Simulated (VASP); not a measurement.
Here is a VASP 6.6.1 calculation.

Contents of INCAR:

```
ALGO = Normal
EDIFF = 1E-7
EDIFFG = -0.002
ENCUT = 500
GGA = CA
GGA_COMPAT = F
IBRION = 2
ISIF = 3
ISMEAR = 0
LASPH = T
LCHARG = F
LREAL = F
LWAVE = F
NELM = 120
NELMIN = 4
NSW = 100
PREC = Accurate
SIGMA = 0.01
```

KPOINTS

```
k-points
0
Gamma
  10 10 10
```

File POSCAR:

```
PbS
1.0
    0.0000000000      2.9657500000      2.9657500000
    2.9657500000      0.0000000000      2.9657500000
    2.9657500000      2.9657500000      0.0000000000
Pb S
1 1
Direct
    0.0000000000      0.0000000000      0.0000000000
    0.5000000000      0.5000000000      0.5000000000
```

Potentials or basis: VASP PAW LDA potentials, release 64 (Pb_d, S).

Command:

```sh
$ cat potpaw_LDA.64/Pb_d/POTCAR potpaw_LDA.64/S/POTCAR > POTCAR
$ mpirun -np 1 vasp_std > vasp.out
```

Q: Estimate the space group after relaxing (to 0.1 Å).

A: Fm-3m (No. 225).

Q: What does it give for the relaxed volume?

A: 25.00 Å³/atom.

Q: Estimate the band gap on the k mesh.

A: 0.04 eV.

Q: What does it give for the relaxed cell?

A: a = 4.135 Å, b = 4.135 Å, c = 4.135 Å, α = 60.00°, β = 60.00°, γ = 60.00°.

The path:
```csv
step,energy change (eV),largest force (eV/Å),pressure (GPa),volume (Å³)
1,0.0000,0.0000,-2.54,52.17
2,-0.0147,0.0000,1.10,49.12
3,-0.0177,0.0000,0.02,49.98
4,-0.0177,0.0000,-0.03,50.03
5,-0.0177,0.0000,-0.03,50.03
6,-0.0177,0.0000,-0.03,50.03
7,-0.0177,0.0000,-0.03,50.03
8,-0.0177,0.0000,-0.03,50.03
9,-0.0177,0.0000,-0.03,50.03
10,-0.0177,0.0000,-0.03,50.03
11,-0.0177,0.0000,-0.03,50.03
12,-0.0177,0.0000,-0.03,50.03
13,-0.0177,0.0000,-0.03,50.02
14,-0.0177,0.0000,-0.03,50.02
15,-0.0177,0.0000,-0.03,50.02
16,-0.0178,0.0000,-0.02,50.02
17,-0.0178,0.0000,-0.01,50.01
18,-0.0178,0.0000,0.00,49.99
```

Caveat: spin-orbit coupling is left out, which moves the levels of the heavy elements. A k mesh can miss the band edges.

Time and hardware: the LDA cell relaxation behind this (2 atoms in its input) took 2.1 min on one MPI rank of Intel Xeon 8481C. The host was shared with other jobs, which can slow a run.
